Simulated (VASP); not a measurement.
Crystal: BiO.

```xyz
2
Lattice="1.9999 1.1546 3.1223 -1.9999 1.1546 3.1223 0.0000 -2.3093 3.1223" Properties=species:S:1:pos:R:3 pbc="T T T"
Bi    0.0000    0.0000    0.0681
O     0.0000    0.0000    2.5078
```

Base run:

* Program: VASP 6.6.1
* Functional: PBE
* Dispersion: D3(BJ)
* Potentials or basis: VASP PAW PBE potentials, release 64 (Bi_d, O)
* Cutoff: 600 eV
* k mesh: 6 × 6 × 6
* Occupations: gaussian, width 0.1 eV
* Spin: no spin polarisation

Its results: band gap on the k mesh zero (an odd number of electrons rules out a gap without spin polarisation); pressure -1.5 GPa; largest force 0.051 eV/Å.

**Question.** The run is repeated on the same cell with these changes: functional from PBE to revPBE; dispersion from D3(BJ) to none. What comes out?

**Answer.** Band gap on the k mesh zero (an odd number of electrons rules out a gap without spin polarisation); pressure 2.0 GPa; largest force 0.043 eV/Å.

Several settings changed at once.

Caveats: spin-orbit coupling is left out, which moves the levels of the heavy elements; an odd number of electrons without spin polarisation forces a metal; a magnetic or distorted state may lie lower; the PAW data sets were made with another functional, which shifts forces and pressure a little (at least some runs).

Wall-clock times with 2 atoms in the input: revPBE single point, 20 s; PBE+D3(BJ) single point, 21 s. They ran on one MPI rank of Intel Xeon Platinum 8259CL (Skylake/Cascade Lake). Launch command: `mpirun -np 1 vasp_std > vasp.out`. Each time covers all that its run computed. The hosts were shared with other jobs, which can slow a run.
